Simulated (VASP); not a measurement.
# AlN (Fm-3m) in VASP: notebook, part 2 of 2

VASP 6.6.1. The steps go on from the part before.

## (5) Single point, PBE (8.75 Å³/atom)

This run uses another cell than the first one, of 8.75 Å³/atom.

Input file INCAR:

```
SYSTEM = AlN
PREC = Accurate ; ENCUT = 600
EDIFF = 1E-6 ; ISMEAR = 0
SIGMA = 0.05 ; LREAL = .FALSE.
LASPH = .TRUE. ; NELM = 120
ALGO = Normal ; ISIF = 2
LWAVE = .FALSE. ; LCHARG = .TRUE.
GGA = PE ; LELF = .TRUE.
LVHAR = .TRUE. ; NBANDS = 11
GGA_COMPAT = .FALSE.
```

Input file KPOINTS:

```
regular mesh
0
G
  14 14 14
  0 0 0
```

Input file POSCAR:

```
AlN
1.0
    0.0000000000      2.0609751376      2.0609751376
    2.0609751376      0.0000000000      2.0609751376
    2.0609751376      2.0609751376      0.0000000000
Al N
1 1
Direct
    0.0000000000      0.0000000000      0.0000000000
    0.5000000000      0.5000000000      0.5000000000
```

Potentials or basis: VASP PAW PBE potentials, release 64 (Al, N).

Run with:

```sh
> cat potpaw_PBE.64/Al/POTCAR potpaw_PBE.64/N/POTCAR > POTCAR
> mpirun -np 1 vasp_std > vasp.out
```

OUTCAR:

```text
SYSTEM = AlN
   PREC = Accurate
   ENCUT = 600
   EDIFF = 1E-6
   ISMEAR = 0
   LREAL = .FALSE.
   LASPH = .TRUE.
   NELM = 120
   ISIF = 2
   GGA = PE

 ion  position               nearest neighbor table
   1  0.000  0.000  0.000-   2 2.06   2 2.06   2 2.06   2 2.06   2 2.06   2 2.06
   2  0.500  0.500  0.500-   1 2.06   1 2.06   1 2.06   1 2.06   1 2.06   1 2.06

  LATTYP: Found a face centered cubic cell.
 ALAT       =     4.1219502752

  Lattice vectors:

 A1 = (   0.0000000000,   2.0609751376,   2.0609751376)
 A2 = (   2.0609751376,   0.0000000000,   2.0609751376)
 A3 = (   2.0609751376,   2.0609751376,   0.0000000000)

Analysis of symmetry for initial positions (statically):
=====================================================================
 Subroutine PRICEL returns:
 Original cell was already a primitive cell.

 Routine SETGRP: Setting up the symmetry group for a
 face centered cubic supercell.

 Subroutine GETGRP returns: Found 48 space group operations
 (whereof 48 operations were pure point group operations)
 out of a pool of 48 trial point group operations.

The static configuration has the point symmetry O_h .

Analysis of symmetry for dynamics (positions and initial velocities):
[... 173 lines left out ...]
      6      21.2096      0.00000
      7      21.2096      0.00000
      8      21.2096      0.00000
      9      26.1969      0.00000
     10      26.5975      0.00000
     11      26.5975      0.00000
[... 309 lines left out ...]
 k-point    24 :       0.2857    0.1429    0.0000
  band No.  band energies     occupation
      1      -6.4337      2.00000
      2       5.2253      2.00000
      3       8.0432      2.00000
      4       8.0657      2.00000
      5      16.4624      0.00000
      6      18.3661      0.00000
      7      19.6475      0.00000
      8      22.3217      0.00000
      9      23.7349      0.00000
     10      27.3514      0.00000
     11      28.2415      0.00000

 [... further k-points ...]

------------------------ aborting loop because EDIFF is reached ----------------------------------------

  FORCE on cell =-STRESS in cart. coord.  units (eV):
  Direction    XX          YY          ZZ          XY          YZ          ZX
  --------------------------------------------------------------------------------------
  -------------------------------------------------------------------------------------
  Total       -1.0037231     -1.0037231     -1.0037231      0.0000000      0.0000000     -0.0000000
  in kB      -91.8493883    -91.8493883    -91.8493883      0.0000000      0.0000000     -0.0000000
  external PRESSURE =     -91.8493883 kB  Pullay stress =       0.0000000 kB

 VOLUME and BASIS-vectors are now :
 -----------------------------------------------------------------------------
  energy-cutoff  :      600.00
  volume of cell :       17.51
      direct lattice vectors                 reciprocal lattice vectors
     0.000000000  2.060975138  2.060975138    -0.242603606  0.242603606  0.242603606
     2.060975138  0.000000000  2.060975138     0.242603606 -0.242603606  0.242603606
     2.060975138  2.060975138  0.000000000     0.242603606  0.242603606 -0.242603606

 POSITION                                       TOTAL-FORCE (eV/Angst)
 -----------------------------------------------------------------------------------
      0.00000      0.00000      0.00000        -0.000000      0.000000      0.000000
      2.06098      2.06098      2.06098         0.000000     -0.000000     -0.000000
 -----------------------------------------------------------------------------------
    total drift:                               -0.000000     -0.000000      0.000000

  FREE ENERGIE OF THE ION-ELECTRON SYSTEM (eV)
  ---------------------------------------------------
  free  energy   TOTEN  =       -14.5288463782 eV

  energy  without entropy=      -14.5288463782  energy(sigma->0) =      -14.52884638
```

OSZICAR:

```text
N       E                     dE             d eps       ncg     rms          rms(c)
DAV:   1     0.134705709038E+02    0.13471E+02   -0.42938E+03  2328   0.705E+02
DAV:   2    -0.153323966726E+02   -0.28803E+02   -0.27722E+02  2813   0.156E+02
DAV:   3    -0.162236446050E+02   -0.89125E+00   -0.88971E+00  2804   0.253E+01
DAV:   4    -0.162276740652E+02   -0.40295E-02   -0.40291E-02  2585   0.181E+00
DAV:   5    -0.162277116819E+02   -0.37617E-04   -0.37616E-04  2712   0.172E-01    0.738E+00
DAV:   6    -0.145442129147E+02    0.16835E+01   -0.78046E+00  2651   0.151E+01    0.254E+00
DAV:   7    -0.145353573385E+02    0.88556E-02   -0.15963E-01  2519   0.301E+00    0.170E+00
DAV:   8    -0.145291853546E+02    0.61720E-02   -0.17800E-02  2429   0.125E+00    0.330E-01
DAV:   9    -0.145287869380E+02    0.39842E-03   -0.17004E-03  2711   0.254E-01    0.146E-01
DAV:  10    -0.145288530645E+02   -0.66127E-04   -0.16340E-04  2536   0.928E-02    0.397E-02
DAV:  11    -0.145288467642E+02    0.63003E-05   -0.20353E-05  2717   0.261E-02    0.835E-03
DAV:  12    -0.145288463782E+02    0.38596E-06   -0.78310E-07  1366   0.759E-03
   1 F= -.14528846E+02 E0= -.14528846E+02  d E =-.674783E-12
```

It took 23 s on 1 thread of Intel Xeon 8259CL, shared host; peak memory 0.15 GiB.

What came out:

```yaml
Free_energy: -14.5288 eV
Pressure: -9.2 GPa
Band_gap_on_the_k_mesh: 4.06 eV (least direct gap 4.87 eV)
```

Caveat: the cell stands under tension. Expect the measured gap to be larger: semilocal functionals such as PBE lack the derivative discontinuity.

## (6) Summary

```csv
cell,gap on the mesh (eV),pressure (GPa)
"a = 2.807 Å, angles 60.0°, 2 atoms",5.16,21.7
"a = 2.878 Å, angles 60.0°, 2 atoms",4.41,-0.4
"a = 2.915 Å, angles 60.0°, 2 atoms",4.06,-9.2
```

Alike in all rows: task single point; level PBE; potentials or basis VASP PAW PBE potentials, release 64 (Al, N); no spin polarisation; k mesh 14 × 14 × 14; cutoff (eV) 600; smearing gaussian 0.05 eV.

Caveats: the cell stands under pressure (at least some runs); the cell stands under tension (at least some runs).

Absolute energies hang on the potentials; compare differences alone.
